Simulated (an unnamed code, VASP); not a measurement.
## YN: VASP beside the unnamed code

INCAR

```
SYSTEM = YN
PREC = Accurate
ENCUT = 600
EDIFF = 1E-6
ISMEAR = 0
SIGMA = 0.06802846561497
LREAL = .FALSE.
LASPH = .TRUE.
NELM = 120
ALGO = Normal
ISIF = 2
LWAVE = .FALSE.
LCHARG = .FALSE.
GGA = PE
NBANDS = 15
GGA_COMPAT = .FALSE.
```

The input KPOINTS:

```
Automatic mesh
0
G
  6 6 6
  0 0 0
```

Contents of POSCAR:

```
YN
1.0
    0.0000000000      2.6479930000      2.6479930000
    2.6479930000      0.0000000000      2.6479930000
    2.6479930000      2.6479930000      0.0000000000
Y N
1 1
Direct
    0.0000000000      0.0000000000      0.0000000000
    0.7500000000      0.7500000000      0.7500000000
```

Input for the unnamed code:

```yaml
crystal:
  lattice:
    - [0.0, 2.647993, 2.647993]
    - [2.647993, 0.0, 2.647993]
    - [2.647993, 2.647993, 0.0]
  atoms:
    - { symbol: "Y", position: [0.0, 0.0, 0.0] }
    - { symbol: "N", position: [0.75, 0.75, 0.75] }
basis: {}
kpoints:
  mp_grid: { grid: [6, 6, 6] }
  band_path: { path: [VBM, CBM], npoints: 5 }
hamiltonian:
  xc: pbe
  pseudopotentials: { kind: nc }
scf:
  occupations: { method: gaussian, width: "0.005 Ry" }
  convergence: { dr2_threshold: "1e-3 eV" }
output:
  forces: true
  stress: true
  eigenvalues: true
```

Alike in both runs: task single point; functional PBE; k mesh 6 × 6 × 6; no spin polarisation.

```csv
,VASP,unnamed code
version,VASP 6.6.1,unnamed code
potentials or method,"VASP PAW PBE potentials, release 64 (Y_sv, N)","scalar-relativistic, plane waves, norm-conserving potentials"
plane-wave cutoff (eV),600,1240
occupations,"gaussian, width 0.0680285 eV",gaussian
valence electrons in the cell,16,16
```

```csv
,VASP,unnamed code,unnamed code less VASP
gap on the k mesh at the Fermi level (eV),2.03,2.03,+0.008
least direct gap on the mesh (eV),2.23,2.22,-0.006
pressure (GPa),-1.3,-1.0,+0.30
```

The unnamed code's warnings: force scf threshold loose, stress scf threshold loose.

Cost of the runs:

|  | VASP | unnamed code |
| --- | --- | --- |
| wall time | not given | 16 s |
| run on | 1 core | 1 thread |
| processor | Intel Xeon 6975P-C | not recorded |
| launch command | `mpirun -np 1 vasp_std > vasp.out` | `dft run input.yaml --threads 1 --pin off --max-ram 1331MiB --backend cpu --events-out ev --progress --plain --runs-dir out` |

Each time is that of a single run on a host shared with other jobs, which can slow it. A run may also have computed things that aren't shown. The unnamed code was a development build.
